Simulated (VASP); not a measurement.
Here is a VASP 6.6.1 calculation.

The input POSCAR:

```
BaGePb
1.0
    4.8384540000      0.0000000000      0.0000000000
    0.0000000000      4.8384540000      0.0000000000
    0.0000000000      0.0000000000      8.4607660000
Pb Ba Ge
2 2 2
Direct
    0.0000000000      0.0000000000      0.0000000000
    0.5000000000      0.5000000000      0.0000000000
    0.0000000000      0.5000000000      0.1680000000
    0.5000000000      0.0000000000      0.8320000000
    0.0000000000      0.5000000000      0.6880000000
    0.5000000000      0.0000000000      0.3120000000
```

File INCAR.step1:

```
SYSTEM = BaGePb
PREC = Accurate ; ENCUT = 520
ISMEAR = 0 ; SIGMA = 0.2896
LREAL = .False. ; LASPH = .True.
NELM = 100 ; NBANDS = 47
GGA = PE ; ALGO = Normal
EDIFF = 1E-4 ; LWAVE = .True.
LCHARG = .False.
```

INCAR.step2

```
SYSTEM = BaGePb
PREC = Accurate ; ENCUT = 520
EDIFF = 1E-6 ; ISMEAR = 0
SIGMA = 0.2896 ; LREAL = .False.
LASPH = .True. ; NELM = 100
ALGO = Normal ; ISIF = 2
LWAVE = .False. ; LCHARG = .False.
METAGGA = R2SCAN ; LMIXTAU = .True.
NBANDS = 47 ; ISTART = 1
```

The input KPOINTS:

```
regular mesh
0
Gamma
  7 7 4
  0 0 0
```

Potentials or basis: VASP PAW PBE potentials, release 64 (Pb_d, Ba_sv, Ge_d).

Command:

```console
$ cat potpaw_PBE.64/Pb_d/POTCAR potpaw_PBE.64/Ba_sv/POTCAR potpaw_PBE.64/Ge_d/POTCAR > POTCAR
$ cp INCAR.step1 INCAR
$ mpirun -np 1 vasp_std > vasp.out
$ cp INCAR.step2 INCAR
$ mpirun -np 1 vasp_std > vasp.out
```

Problem. Predict the largest force.

Solution. 7.744 eV/Å.

Problem. What does it give for the band gap on the k mesh?

Solution. Zero (bands 38 and 39 overlap by 0.19 eV).

Problem. Predict the pressure.

Solution. 18.0 GPa.

Forces on the atoms (eV/Å):
```
Pb   0.000  0.000  0.000
Pb   0.000  0.000  0.000
Ba   0.000  0.000  7.744
Ba   0.000  0.000 -7.744
Ge   0.000  0.000  1.219
Ge   0.000  0.000 -1.219
```

Caveat: the stress differs along the axes, from 10 to 22 GPa; so wide a smearing shifts energies and pressures; the PAW data sets were made with another functional, which shifts forces and pressure a little; spin-orbit coupling is left out, which moves the levels of the heavy elements.

Time and hardware: the r2SCAN single point behind this (6 atoms in its input) took 18 min on one MPI rank of Intel Xeon 8481C. The host was shared, so the time is rough.
